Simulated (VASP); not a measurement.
Wanted: the native input for a VASP 6.6.1 run.

```
Task                   : single point
Functional             : PBE
Potentials or basis    : VASP PAW PBE potentials, release 64 (Al, H)
Cutoff                 : 520 eV
k mesh                 : 9 × 3 × 1
Occupations            : gaussian, width 0.1 eV
Spin                   : no spin polarisation
Dipole correction      : yes
Further INCAR settings : ALGO = Normal; EDIFF = 1e-06; NBANDS = 25
```

The structure of Al9H lies in POSCAR:

```
Al9H
1.0
    2.8543223330      0.0000000000      0.0000000000
   -1.4271611665      9.7033329366      0.0000000000
    0.0000000000      0.0000000000     21.7902708969
Al H
9 1
Direct
    0.5324485604      0.0648971207      0.1835681630
    0.6709687938      0.3419375876      0.2292758741
    0.2986728405      0.5973456810      0.2384174163
    0.9263768872      0.8527537744      0.2475589585
    0.0639738222      0.1277383808      0.2937147080
    0.1995905480      0.4042696935      0.3452583266
    0.8288544886      0.6597110299      0.3524478004
    0.4526361687      0.9111292155      0.3607640453
    0.5925232094      0.1814597089      0.4034034702
    1.2175232094      0.8064597089      0.5213460150
```

These files were run (other wordings do the same):

INCAR

```
SYSTEM = Al9H
PREC     = Accurate       ! precision mode
ENCUT    = 520            ! plane-wave cutoff, eV
EDIFF    = 1E-6           ! SCF threshold, eV
ISMEAR   = 0              ! smearing method
SIGMA    = 0.1            ! smearing width, eV
LREAL    = .FALSE.        ! projectors in reciprocal space
LASPH    = .TRUE.         ! aspherical terms in the spheres
NELM     = 60             ! most SCF steps
ALGO     = Normal         ! electronic algorithm
ISIF     = 2              ! what is computed and relaxed
LWAVE    = .FALSE.        ! write WAVECAR
LCHARG   = .TRUE.         ! write CHGCAR
LDIPOL   = .TRUE.       
IDIPOL   = 3            
DIPOL    = 0.5 0.5 0.318
GGA      = PE             ! functional
LELF     = .TRUE.         ! ELF
LVHAR    = .TRUE.       
LVACPOTAV= .TRUE.       
NBANDS   = 25             ! bands
```

KPOINTS

```
regular mesh
0
G
  9 3 1
  0 0 0
```

Potentials or basis: VASP PAW PBE potentials, release 64 (Al, H).

Launch:

```bash
$ cat potpaw_PBE.64/Al/POTCAR potpaw_PBE.64/H/POTCAR > POTCAR
$ mpirun -np 1 vasp_std > vasp.out
```

It gave:

The largest force is 0.283 eV/Å and the band gap on the k mesh is zero (bands 14 and 15 overlap by 1.03 eV).

It took 5.2 min on 1 thread of AMD EPYC 9R45 96-Core Processor (Zen 5), on a shared host, peak memory 0.67 GiB.
